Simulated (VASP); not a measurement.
# Si4Ge2Ru (F-43m) in VASP: single point with PBE

Aim: the single point of Si4Ge2Ru with PBE.

Program: VASP 6.6.1. These are calculated values, not measurements. Logs are shortened: lines on timing, memory, paths and dates and some standing lists are left out, and cuts for length are marked.

### Step 1. The cell of the first run

Symmetry: F-43m, No. 216, cubic system. Conventional cell: a = 8.470 Å, b = 8.470 Å, c = 8.470 Å, α = 90.00°, β = 90.00°, γ = 90.00°. Si (site symmetry 3m) has 1 Ge at 2.24 Å and 3 Si at 2.32 Å within 3.0 Å. Within 4.7 Å of Ge (site symmetry -43m) lie 12 Si at 3.61 Å and 4 Ge at 3.67 Å and 4 Ru at 3.67 Å. Within 3.0 Å of Ge (site symmetry -43m) lie 4 Si at 2.24 Å. Within 4.6 Å of Ru (site symmetry -43m) lie 12 Si at 3.46 Å and 10 Ge at 3.67 to 4.24 Å.

The cell was generated, and may not be a known phase.

### Step 2. Single point, PBE

INCAR

```
PREC = Accurate
ENCUT = 500
EDIFF = 1E-6
ISMEAR = 0
SIGMA = 0.2
LREAL = F
LASPH = T
NELM = 120
ALGO = Normal
ISIF = 2
LWAVE = F
LCHARG = F
GGA = PE
NBANDS = 38
GGA_COMPAT = F
```

KPOINTS

```
Automatic mesh
0
Gamma
  4 4 4
```

POSCAR

```
Si4Ge2Ru
1.0
    0.0000000000      4.2350105736      4.2350105736
    4.2350105736      0.0000000000      4.2350105736
    4.2350105736      4.2350105736      0.0000000000
Si Ge Ru
4 2 1
Direct
    0.8469930018      0.8469930018      0.8469930018
    0.8469930018      0.8469930018      0.4590209946
    0.8469930018      0.4590209946      0.8469930018
    0.4590209946      0.8469930018      0.8469930018
    0.2500000000      0.2500000000      0.2500000000
    0.0000000000      0.0000000000      0.0000000000
    0.5000000000      0.5000000000      0.5000000000
```

Potentials or basis: VASP PAW PBE potentials, release 64 (Si, Ge_d, Ru_pv).

The run is started by

```console
> cat potpaw_PBE.64/Si/POTCAR potpaw_PBE.64/Ge_d/POTCAR potpaw_PBE.64/Ru_pv/POTCAR > POTCAR
> mpirun -np 1 vasp_std > vasp.out
```

OUTCAR:

```text
PREC = Accurate
   ENCUT = 500
   EDIFF = 1E-6
   ISMEAR = 0
   LREAL = F
   LASPH = T
   NELM = 120
   ISIF = 2
   GGA = PE

 ion  position               nearest neighbor table
   1  0.847  0.847  0.847-   6 2.24   3 2.32   4 2.32   2 2.32
   2  0.847  0.847  0.459-   6 2.24   3 2.32   4 2.32   1 2.32
   3  0.847  0.459  0.847-   6 2.24   2 2.32   4 2.32   1 2.32
   4  0.459  0.847  0.847-   6 2.24   2 2.32   3 2.32   1 2.32
   5  0.250  0.250  0.250-
   6  0.000  0.000  0.000-   1 2.24   2 2.24   3 2.24   4 2.24
   7  0.500  0.500  0.500-

  LATTYP: Found a face centered cubic cell.
 ALAT       =     8.4700211472

  Lattice vectors:

 A1 = (   0.0000000000,   4.2350105736,   4.2350105736)
 A2 = (   4.2350105736,   0.0000000000,   4.2350105736)
 A3 = (   4.2350105736,   4.2350105736,   0.0000000000)

Analysis of symmetry for initial positions (statically):
=====================================================================
 Subroutine PRICEL returns:
 Original cell was already a primitive cell.

 Routine SETGRP: Setting up the symmetry group for a
 face centered cubic supercell.

 Subroutine GETGRP returns: Found 24 space group operations
 (whereof 24 operations were pure point group operations)
 out of a pool of 48 trial point group operations.

The static configuration has the point symmetry T_d .

Analysis of symmetry for dynamics (positions and initial velocities):
=====================================================================
 Subroutine PRICEL returns:
 Original cell was already a primitive cell.

 Routine SETGRP: Setting up the symmetry group for a
 face centered cubic supercell.

 Subroutine GETGRP returns: Found 24 space group operations
 (whereof 24 operations were pure point group operations)
 out of a pool of 48 trial point group operations.

The dynamic configuration has the point symmetry T_d .

 Subroutine INISYM returns: Found 24 space group operations
 (whereof 24 operations are pure point group operations),
 and found     1 'primitive' translations

----------------------------------------------------------------------------------------

                                     Primitive cell

  volume of cell :     151.9125

  direct lattice vectors                    reciprocal lattice vectors
     0.000000000  4.235010574  4.235010574    -0.118063460  0.118063460  0.118063460
     4.235010574  0.000000000  4.235010574     0.118063460 -0.118063460  0.118063460
     4.235010574  4.235010574  0.000000000     0.118063460  0.118063460 -0.118063460

  length of vectors
     5.989209390  5.989209390  5.989209390     0.204491911  0.204491911  0.204491911

  position of ions in fractional coordinates (direct lattice)
     0.846993002  0.846993002  0.846993002
     0.846993002  0.846993002  0.459020995
     0.846993002  0.459020995  0.846993002
     0.459020995  0.846993002  0.846993002
     0.250000000  0.250000000  0.250000000
     0.000000000  0.000000000  0.000000000
     0.500000000  0.500000000  0.500000000

  ion indices of the primitive-cell ions
   primitive index   ion index
                 1           1
                 2           2
                 3           3
                 4           4
                 5           5
                 6           6
                 7           7

----------------------------------------------------------------------------------------

 KPOINTS: Automatic mesh

Automatic generation of k-mesh.
 Grid dimensions read from file:
 generate k-points for:    4    4    4

 Generating k-lattice:

  Cartesian coordinates                     Fractional coordinates (reciprocal lattice)
    -0.029515865  0.029515865  0.029515865     0.250000000  0.000000000  0.000000000
     0.029515865 -0.029515865  0.029515865     0.000000000  0.250000000  0.000000000
     0.029515865  0.029515865 -0.029515865     0.000000000  0.000000000  0.250000000

  Length of vectors
     0.051122978  0.051122978  0.051122978

  Shift w.r.t. Gamma in fractional coordinates (k-lattice)
     0.000000000  0.000000000  0.000000000

 Subroutine IBZKPT returns following result:
 ===========================================

 Found      8 irreducible k-points:

 Following reciprocal coordinates:
            Coordinates               Weight
  0.000000  0.000000  0.000000      1.000000
  0.250000  0.000000  0.000000      8.000000
  0.500000  0.000000  0.000000      4.000000
  0.250000  0.250000  0.000000      6.000000
  0.500000  0.250000  0.000000     24.000000
 -0.250000  0.250000  0.000000     12.000000
  0.500000  0.500000  0.000000      3.000000
 -0.250000  0.500000  0.250000      6.000000
   k-points           NKPTS =      8   k-points in BZ     NKDIM =      8   number of bands    NBANDS=     38
   number of dos      NEDOS =    301   number of ions     NIONS =      7
   total plane-waves  NPLWV = 110592
   dimension x,y,z NGX =    48 NGY =   48 NGZ =   48
   dimension x,y,z NGXF=    96 NGYF=   96 NGZF=   96
   ions per type =               4   2   1
   NGX,Y,Z   is equivalent  to a cutoff of  13.32, 13.32, 13.32 a.u.
   NGXF,Y,Z  is equivalent  to a cutoff of  26.65, 26.65, 26.65 a.u.
 SYSTEM =  unknown system
   PREC   = accura    normal or accurate (medium, high low for compatibility)
   ISTART =      0    job   : 0-new  1-cont  2-samecut
   ICHARG =      2    charge: 1-file 2-atom 10-const
   ISPIN  =      1    spin polarized calculation?
   LNONCOLLINEAR =      F non collinear calculations
   LSORBIT =      F    spin-orbit coupling
   LASPH  =      T    aspherical Exc in radial PAW
   ENCUT  =  500.0 eV  36.75 Ry    6.06 a.u.  10.92 10.92 10.92*2*pi/ulx,y,z
   NELM   =    120;   NELMIN=  2; NELMDL= -5     # of ELM steps
   EDIFF  = 0.1E-05   stopping-criterion for ELM
   LREAL  =      F    real-space projection
   EDIFFG = 0.1E-04   stopping-criterion for IOM
   NSW    =      0    number of steps for IOM
   IBRION =     -1    ionic relax: 0-MD 1-quasi-New 2-CG
   NFREE  =      0    steps in history (QN), initial steepest desc. (CG)
   ISIF   =      2    stress and relaxation
   ISYM   =      2    0-nonsym 1-usesym 2-fastsym
   POTIM  = 0.5000    time-step for ionic-motion
   TEBEG  =    0.0;   TEEND  =   0.0 temperature during run
   PSTRESS=    0.0 pullay stress
   NELECT =      58.0000    total number of electrons
   NUPDOWN=      -1.0000    fix difference up-down
   EMIN   =  10.00;   EMAX   =-10.00  energy-range for DOS
   EFERMI =   0.00;   METHOD = LEGACY
   ISMEAR =     0;   SIGMA  =   0.20  broadening in eV -4-tet -1-fermi 0-gaus
   EFERMI_NEDOS =   21; number of points for ismear=-14 and -15
   IALGO  =     38    algorithm
   IMIX   =      4    mixing-type and parameters
     AMIX     =   0.40;   BMIX     =  1.00
     AMIX_MAG =   1.60;   BMIX_MAG =  1.00
  volume/ion in A,a.u.               =      21.70       146.45
  Fermi-wavevector in a.u.,A,eV,Ry     =   1.187644  2.244322 19.190999  1.410499
  Thomas-Fermi vector in A             =   2.323791
   LORBIT       =      0    0 simple, 1 ext, 2 COOP (PROOUT), +10 PAW based schemes
   GGA     = PE    functional components
   LHFCALC =     F    Hartree Fock is set to
   AEXX    =    0.0000 exact exchange contribution
   IVDW    =     0    specifies the selected vdW correction
   LEPSILON=     F    determine dielectric tensor
   LRPA    =     F    only Hartree local field effects (RPA)
 non-spin polarized calculation
 Gauss-broadening in eV      SIGMA  =   0.20
  energy-cutoff  :      500.00
  volume of cell :      151.91
 maximum number of plane-waves:      3895
 NGX is ok and might be reduce to    48

 number of electron      58.0000006 magnetization

 Free energy of the ion-electron system (eV)
  ---------------------------------------------------
  ext. energy  EPLUGINS =         0.00000000
  ---------------------------------------------------
  free energy    TOTEN  =       -30.53285108 eV

  energy without entropy =      -30.34584437  energy(sigma->0) =      -30.43934773

 E-fermi :   5.4034     XC(G=0):  -9.8755

 val. band max:        5.3829015452   @ k =   0.5000   0.2500   0.0000
 cond. band min:       5.5990390149   @ k =   0.2500   0.0000   0.0000
 fundamental gap:      0.2161374696
 Fermi energy:         5.4034236490

 k-point     1 :       0.0000    0.0000    0.0000
  band No.  band energies     occupation
      1     -36.1322      2.00000
      2     -36.1322      2.00000
      3     -36.1322      2.00000
      4     -19.5523      2.00000
      5     -19.5523      2.00000
      6     -19.5523      2.00000
[... 30 lines left out ...]
     37       9.9359      0.00000
     38      10.3010      0.00000

 k-point     2 :       0.2500    0.0000    0.0000
  band No.  band energies     occupation
      1     -36.1323      2.00000
      2     -36.1323      2.00000
      3     -36.1323      2.00000
      4     -19.5526      2.00000
      5     -19.5526      2.00000
      6     -19.5522      2.00000
[... 30 lines left out ...]
     37       9.9832      0.00000
     38       9.9949      0.00000

 k-point     3 :       0.5000    0.0000    0.0000
  band No.  band energies     occupation
      1     -36.1323      2.00000
      2     -36.1323      2.00000
      3     -36.1323      2.00000
      4     -19.5529      2.00000
      5     -19.5529      2.00000
      6     -19.5521      2.00000
[... 30 lines left out ...]
     37       8.8272      0.00000
     38      10.4700      0.00000

 k-point     4 :       0.2500    0.2500    0.0000
  band No.  band energies     occupation
      1     -36.1323      2.00000
      2     -36.1323      2.00000
      3     -36.1323      2.00000
      4     -19.5528      2.00000
      5     -19.5528      2.00000
      6     -19.5520      2.00000
[... 30 lines left out ...]
     37       8.7516      0.00000
     38      10.0842      0.00000

 k-point     5 :       0.5000    0.2500    0.0000
  band No.  band energies     occupation
      1     -36.1323      2.00000
      2     -36.1323      2.00000
      3     -36.1323      2.00000
      4     -19.5534      2.00000
      5     -19.5531      2.00000
      6     -19.5514      2.00000
[... 30 lines left out ...]
     37       8.6574      0.00000
     38       8.6660      0.00000

 k-point     6 :      -0.2500    0.2500    0.0000
  band No.  band energies     occupation
      1     -36.1323      2.00000
      2     -36.1323      2.00000
      3     -36.1323      2.00000
      4     -19.5533      2.00000
      5     -19.5529      2.00000
      6     -19.5516      2.00000
[... 30 lines left out ...]
     37       8.5537      0.00000
     38       8.8820      0.00000

 k-point     7 :       0.5000    0.5000    0.0000
  band No.  band energies     occupation
      1     -36.1323      2.00000
      2     -36.1323      2.00000
      3     -36.1323      2.00000
      4     -19.5532      2.00000
      5     -19.5532      2.00000
      6     -19.5512      2.00000
[... 30 lines left out ...]
     37       8.1882      0.00000
     38       9.2626      0.00000

 k-point     8 :      -0.2500    0.5000    0.2500
  band No.  band energies     occupation
      1     -36.1323      2.00000
      2     -36.1323      2.00000
      3     -36.1323      2.00000
      4     -19.5535      2.00000
      5     -19.5533      2.00000
      6     -19.5510      2.00000
[... 30 lines left out ...]
     37       8.1156      0.00000
     38       8.3732      0.00000

------------------------ aborting loop because EDIFF is reached ----------------------------------------

  FORCE on cell =-STRESS in cart. coord.  units (eV):
  Direction    XX          YY          ZZ          XY          YZ          ZX
  --------------------------------------------------------------------------------------
  -------------------------------------------------------------------------------------
  Total       -0.0287840     -0.0287840     -0.0287840      0.0000000      0.0000000      0.0000000
  in kB       -0.3035761     -0.3035761     -0.3035761      0.0000000      0.0000000      0.0000000
  external PRESSURE =      -0.3035761 kB  Pullay stress =       0.0000000 kB

 VOLUME and BASIS-vectors are now :
 -----------------------------------------------------------------------------
  energy-cutoff  :      500.00
  volume of cell :      151.91
      direct lattice vectors                 reciprocal lattice vectors
     0.000000000  4.235010574  4.235010574    -0.118063460  0.118063460  0.118063460
     4.235010574  0.000000000  4.235010574     0.118063460 -0.118063460  0.118063460
     4.235010574  4.235010574  0.000000000     0.118063460  0.118063460 -0.118063460

 POSITION                                       TOTAL-FORCE (eV/Angst)
 -----------------------------------------------------------------------------------
      7.17405      7.17405      7.17405        -0.004619     -0.004619     -0.004619
      5.53098      5.53098      7.17405         0.004619      0.004619     -0.004619
      5.53098      7.17405      5.53098         0.004619     -0.004619      0.004619
      7.17405      5.53098      5.53098        -0.004619      0.004619      0.004619
      2.11751      2.11751      2.11751         0.000000      0.000000      0.000000
      0.00000      0.00000      0.00000         0.000000      0.000000      0.000000
      4.23501      4.23501      4.23501         0.000000      0.000000      0.000000
 -----------------------------------------------------------------------------------
    total drift:                                0.000001      0.000001      0.000001

  FREE ENERGIE OF THE ION-ELECTRON SYSTEM (eV)
  ---------------------------------------------------
  free  energy   TOTEN  =       -30.5328510771 eV

  energy  without entropy=      -30.3458443739  energy(sigma->0) =      -30.43934773
```

It took 47 s on 1 thread of Intel Xeon 8481C, shared host; peak memory 0.33 GiB.

Results:

```
Free energy            : -30.5329 eV
Pressure               : 0.0 GPa
Largest force          : 0.008 eV/Å
Band gap on the k mesh : zero (bands 29 and 30 overlap by 0.50 eV)
```

Forces on the atoms (eV/Å):
```
Si  -0.005 -0.005 -0.005
Si   0.005  0.005 -0.005
Si   0.005 -0.005  0.005
Si  -0.005  0.005  0.005
Ge   0.000  0.000  0.000
Ge   0.000  0.000  0.000
Ru   0.000  0.000  0.000
```

The gap in the log of VASP goes by the Fermi energy; the results here count the filled bands.